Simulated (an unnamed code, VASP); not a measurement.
## One calculation of Be3N2, two programs

```
CELL_PARAMETERS angstrom
2.83711 0.00000 0.00000
-1.41856 2.45701 0.00000
0.00000 0.00000 9.70956
ATOMIC_POSITIONS crystal
Be 0.33333 0.66667 0.07825
Be 0.66667 0.33333 0.57825
Be 0.66667 0.33333 0.92175
Be 0.33333 0.66667 0.42175
Be 0.00000 0.00000 0.25000
Be 0.00000 0.00000 0.75000
N 0.00000 0.00000 0.00000
N 0.00000 0.00000 0.50000
N 0.33333 0.66667 0.25000
N 0.66667 0.33333 0.75000
```

Alike in both runs: functional PBEsol; k mesh 9 × 9 × 4; occupations gaussian, width 0.02 eV; no spin polarisation.

The unnamed code relaxed the structure, and its values are those at the end. VASP's run is a single point on that final structure, the one shown.

|  | VASP | unnamed code |
| --- | --- | --- |
| version | VASP 6.6.1 | unnamed code |
| potentials or method | VASP PAW PBE potentials, release 64 (Be, N) | scalar-relativistic, plane waves, PAW |
| plane-wave cutoff (eV) | 600 | 420 |
| valence electrons in the cell | 32 | 32 |

The unnamed code gave:

* gap on the k mesh at the Fermi level (eV): 3.41
* least direct gap on the mesh (eV): 4.73
* pressure (GPa): 0.0

Problem. Which values does VASP return?

Solution. gap on the k mesh at the Fermi level (eV): 3.39; least direct gap on the mesh (eV): 4.71; pressure (GPa): 0.5.

VASP's potentials were made for PBE, not for PBEsol.

How long it took:

|  | unnamed code | VASP |
| --- | --- | --- |
| wall time | 5.9 s | not given |
| run on | 8 threads | 1 core |
| processor | AMD EPYC 7R43 (Zen 3) | Intel Xeon 8481C |
| launch command | `dft run input.yaml --threads 8 --pin off --max-ram 22528MiB --backend cpu --events-out ev --progress --plain --runs-dir out` | `mpirun -np 1 vasp_std > vasp.out` |

Each run was timed once on a host shared with other jobs, which can slow it. The unnamed code's time covers its whole relaxation, of 7 steps. The unnamed code was a development build.
